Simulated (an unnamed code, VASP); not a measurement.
# One calculation of LaH3O3, two programs

The input INCAR:

```
PREC = Accurate
ENCUT = 1340
EDIFF = 1E-6
ISMEAR = 0
SIGMA = 0.02
LREAL = F
LASPH = T
NELM = 200
ALGO = Normal
ISIF = 2
LWAVE = F
LCHARG = F
GGA = PS
NBANDS = 45
GGA_COMPAT = F
LMAXMIX = 6
```

KPOINTS

```
regular mesh
0
Gamma
  6 6 6
```

File POSCAR:

```
LaH3O3
1.0
    6.4933852450      0.0000000000      0.0000000000
   -3.2466926225      5.6234365787      0.0000000000
    0.0000000000      0.0000000000      3.7901357947
La H O
2 6 6
Direct
    0.3333333333      0.6666666667      0.2500000000
    0.6666666667      0.3333333333      0.7500000000
    0.2784721656      0.1379438001      0.2500000000
    0.1405283656      0.2784721656      0.7500000000
    0.8620561999      0.1405283656      0.2500000000
    0.7215278344      0.8620561999      0.7500000000
    0.8594716344      0.7215278344      0.2500000000
    0.1379438001      0.8594716344      0.7500000000
    0.3900672895      0.3087583412      0.2500000000
    0.0813089483      0.3900672895      0.7500000000
    0.6912416588      0.0813089483      0.2500000000
    0.6099327105      0.6912416588      0.7500000000
    0.9186910517      0.6099327105      0.2500000000
    0.3087583412      0.9186910517      0.7500000000
```

Input for the unnamed code:

```yaml
crystal:
  lattice:
    - [6.493385245, 0.0, 0.0]
    - [-3.2466926225, 5.6234365787, 0.0]
    - [0.0, 0.0, 3.7901357947]
  atoms:
    - { symbol: La, position: [0.3333333333, 0.6666666667, 0.25] }
    - { symbol: La, position: [0.6666666667, 0.3333333333, 0.75] }
    - { symbol: H, position: [0.2784721656, 0.1379438001, 0.25] }
    - { symbol: H, position: [0.1405283656, 0.2784721656, 0.75] }
    - { symbol: H, position: [0.8620561999, 0.1405283656, 0.25] }
    - { symbol: H, position: [0.7215278344, 0.8620561999, 0.75] }
    - { symbol: H, position: [0.8594716344, 0.7215278344, 0.25] }
    - { symbol: H, position: [0.1379438001, 0.8594716344, 0.75] }
    - { symbol: O, position: [0.3900672895, 0.3087583412, 0.25] }
    - { symbol: O, position: [0.0813089483, 0.3900672895, 0.75] }
    - { symbol: O, position: [0.6912416588, 0.0813089483, 0.25] }
    - { symbol: O, position: [0.6099327105, 0.6912416588, 0.75] }
    - { symbol: O, position: [0.9186910517, 0.6099327105, 0.25] }
    - { symbol: O, position: [0.3087583412, 0.9186910517, 0.75] }
basis:
  ecutwfc: 420
kpoints:
  mp_grid: { grid: [6, 6, 6] }
  band_path:
    path:
      - [[0.0, 0.0, 0.0], [0.5, 0.0, 0.0], [0.33333333, 0.33333333, 0.0], [0.0, 0.0, 0.0], [0.0, 0.0, 0.5], [0.5, 0.0, 0.5], [0.33333333, 0.33333333, 0.5], [0.0, 0.0, 0.5]]
      - [[0.5, 0.0, 0.5], [0.5, 0.0, 0.0]]
      - [[0.33333333, 0.33333333, 0.5], [0.33333333, 0.33333333, 0.0]]
    npoints: 10
hamiltonian:
  xc: pbesol
scf:
  occupations: { method: gaussian, width: 0.02 }
  n_extra_bands: 35
output:
  forces: true
  stress: true
  eigenvalues: true
  populations: true
  dos: { projected: true, de: 0.02, nscf_kmesh: { grid: [9, 9, 9] } }
  bader: false
  write_density: true
  write_potential: true
  elf: true
  volumetric_format: npy
```

Alike in both runs: task single point; functional PBEsol; k mesh 6 × 6 × 6; occupations gaussian, width 0.02 eV; no spin polarisation.

```csv
,VASP,unnamed code
version,VASP 6.6.1,unnamed code
potentials or method,"VASP PAW PBE potentials, release 64 (La, H_h, O_h)","scalar-relativistic, plane waves, PAW"
plane-wave cutoff (eV),1340,420
valence electrons in the cell,64,64
```

The unnamed code gave:

```
gap on the k mesh at the Fermi level (eV)                     : 3.69
least direct gap on the mesh (eV)                             : 3.69
pressure (GPa)                                                : 0.0
traceless stress, the component that is largest in VASP (GPa) : 0.00
rms of the force components (eV/Å)                            : 0.001
```

Estimate VASP's values.

gap on the k mesh at the Fermi level (eV): 3.70; least direct gap on the mesh (eV): 3.70; pressure (GPa): -0.3; traceless stress, the component that is largest in VASP (GPa): -0.12; rms of the force components (eV/Å): 0.014.

VASP's potentials were made for PBE, not for PBEsol. Atom by atom the forces differ by 0.014 eV/Å (rms over components).

Neither program's run includes spin-orbit coupling.

Cost of the runs:

- unnamed code: 21 s of wall time on 4 threads of an AMD EPYC 7R43 (Zen 3), started by `dft run input.yaml --threads 4 --pin off --max-ram 10240MiB --backend cpu --events-out ev --progress --plain --runs-dir out`.

Each run was timed once on a host shared with other jobs, which can slow it. A time includes anything else that the run computed. The unnamed code was a development build.
